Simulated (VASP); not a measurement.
Write the native input for VASP 6.6.1 that does the following.

```
Task                   : single point
Functional             : PBE
Potentials or basis    : VASP PAW PBE potentials, release 64 (In_d, B)
Cutoff                 : 420 eV
k mesh                 : 18 × 18 × 1
Occupations            : gaussian, width 0.1 eV
Spin                   : no spin polarisation
Dipole correction      : yes
Further INCAR settings : ALGO = Normal; EDIFF = 1e-06; NBANDS = 16; NELMDL = -8
```

The structure of InB2 lies in POSCAR:

```
InB2
1.0
    3.0436544425      0.0000000027      0.0000000000
   -1.5218272236      2.6358820662      0.0000000000
    0.0000000000      0.0000000000     27.6803956474
In B
1 2
Direct
    0.0000000000      0.0000000000      0.3180362164
    0.3333333333      0.6666666667      0.2418196342
    0.6666666667      0.3333333333      0.2418196342
```

The input as run:

INCAR

```
  PREC = Accurate
  ENCUT = 420
  EDIFF = 1E-6
  ISMEAR = 0
  SIGMA = 0.1
  LREAL = F
  LASPH = T
  NELM = 120
  ALGO = Normal
  ISIF = 2
  LWAVE = F
  LCHARG = F
  LDIPOL = T
  IDIPOL = 3
  DIPOL = 0.5 0.5 0.267
  GGA = PE
  NBANDS = 16
  GGA_COMPAT = F
  NELMDL = -8
```

KPOINTS

```
Automatic mesh
0
Gamma
  18 18 1
```

Potentials or basis: VASP PAW PBE potentials, release 64 (In_d, B).

Launch:

```bash
$ cat potpaw_PBE.64/In_d/POTCAR potpaw_PBE.64/B/POTCAR > POTCAR
$ mpirun -np 1 vasp_std > vasp.out
```

Results of the run:

```yaml
Largest_force: 0.032 eV/Å
Band_gap_on_the_k_mesh: zero (an odd number of electrons rules out a gap without spin polarisation)
```

Caveat: spin-orbit coupling is left out, which moves the levels of the heavy elements; an odd number of electrons without spin polarisation forces a metal; a magnetic or distorted state may lie lower.

It took 2.1 min on 1 thread of Intel Xeon 8481C, on a shared host, peak memory 0.31 GiB.
